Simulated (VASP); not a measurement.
Set up this calculation in VASP 6.6.1, as the native input.

```yaml
Task: single point
Functional: LDA
Potentials_or_basis: VASP PAW LDA potentials, release 64 (Ga_d, N)
Cutoff: 520 eV
k_mesh: 12 × 12 × 6
Occupations: gaussian, width 0.05 eV
Spin: no spin polarisation
Dipole_correction: no
Further_INCAR_settings: ALGO = Normal; EDIFF = 1e-07; NBANDS = 26
```

The structure of GaN lies in POSCAR:

```
GaN
1.0
    3.1799996605      0.0000000000      0.0000000000
   -1.5899998303      2.7539604900      0.0000000000
    0.0000000000      0.0000000000      5.1660000000
Ga N
2 2
Direct
    0.2547169727      0.6666666667      0.0000000000
    0.5880503061      0.3333333333      0.5000000000
    0.3333333333      0.6666666667      0.3750000000
    0.6666666667      0.3333333333      0.8750000000
```

This cell differs from its parent crystal: all Ga atoms moved -0.250 Å, as atom 1 along Cartesian [1 0 0].

These files were run (other wordings do the same):

INCAR

```
PREC = Accurate ; ENCUT = 520
EDIFF = 1E-7 ; ISMEAR = 0
SIGMA = 0.05 ; LREAL = F
LASPH = T ; NELM = 100
ALGO = Normal ; ISIF = 2
LWAVE = F ; LCHARG = F
NBANDS = 26
```

KPOINTS

```
Automatic mesh
0
Gamma
  12 12 6
```

Potentials or basis: VASP PAW LDA potentials, release 64 (Ga_d, N).

Command:

```sh
$ cat potpaw_LDA.64/Ga_d/POTCAR potpaw_LDA.64/N/POTCAR > POTCAR
$ mpirun -np 1 vasp_std > vasp.out
```

Results of the run:

```yaml
Pressure: 3.3 GPa
Largest_force: 3.833 eV/Å
Band_gap_on_the_k_mesh: 1.73 eV, direct
```

Caveat: the cell differs from its parent crystal (all Ga atoms moved -0.250 Å, as atom 1 along Cartesian [1 0 0]); forces of over 1 eV/Å act on the atoms, so gaps and moduli don't describe the material at rest.

It took 3.2 min on 1 thread of Intel(R) Xeon(R) Platinum 8259CL CPU @ 2.50GHz (Skylake/Cascade Lake) (shared host), peak memory 0.32 GiB.
